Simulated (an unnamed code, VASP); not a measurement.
RbOs2: VASP beside the unnamed code

```
Rb Os
1.0
     4.04749    0.00000    0.00000
    -2.02374    3.50523    0.00000
     0.00000    0.00000    5.99126
Rb Os
1 2
Cartesian
  0.0000 0.0000 0.0000
  2.0237 1.1684 3.1961
  0.0000 2.3368 2.7951
```

Alike in both runs: functional PBE; k mesh 12 × 12 × 8; occupations gaussian, width 0.1 eV; no spin polarisation.

The unnamed code relaxed the structure, and its values are those at the end. VASP's run is a single point on that final structure, the one shown.

```csv
,VASP,unnamed code
version,VASP 6.6.1,unnamed code
potentials or method,"VASP PAW PBE potentials, release 64 (Rb_sv, Os)","scalar-relativistic, plane waves, PAW"
plane-wave cutoff (eV),520,420
valence electrons in the cell,25,41
```

|  | VASP | unnamed code | unnamed code less VASP |
| --- | --- | --- | --- |
| gap on the k mesh at the Fermi level (eV) | none | none | - |
| pressure (GPa) | -0.5 | 0.0 | +0.53 |
| rms of the force components (eV/Å) | 0.017 | 0.001 | -0.0163 |

A gap of «none» marks a metal or a gap that the smearing closes. VASP's potentials hold 25 valence electrons a cell and the unnamed code's 41, so a difference there can come from the potentials and not from the codes.

Spin-orbit coupling is off throughout.

Time and hardware:

- unnamed code: 69 s of wall time on 1 thread of an Arm Neoverse V1, started by `dft run input.yaml --threads 1 --pin off --max-ram 2048MiB --backend cpu --events-out ev --progress --plain --runs-dir out`.

Each time is that of a single run on a host shared with other jobs, which can slow it. The unnamed code's time covers its whole relaxation, of 5 steps. The unnamed code was a development build. These times show the scale of the cost.
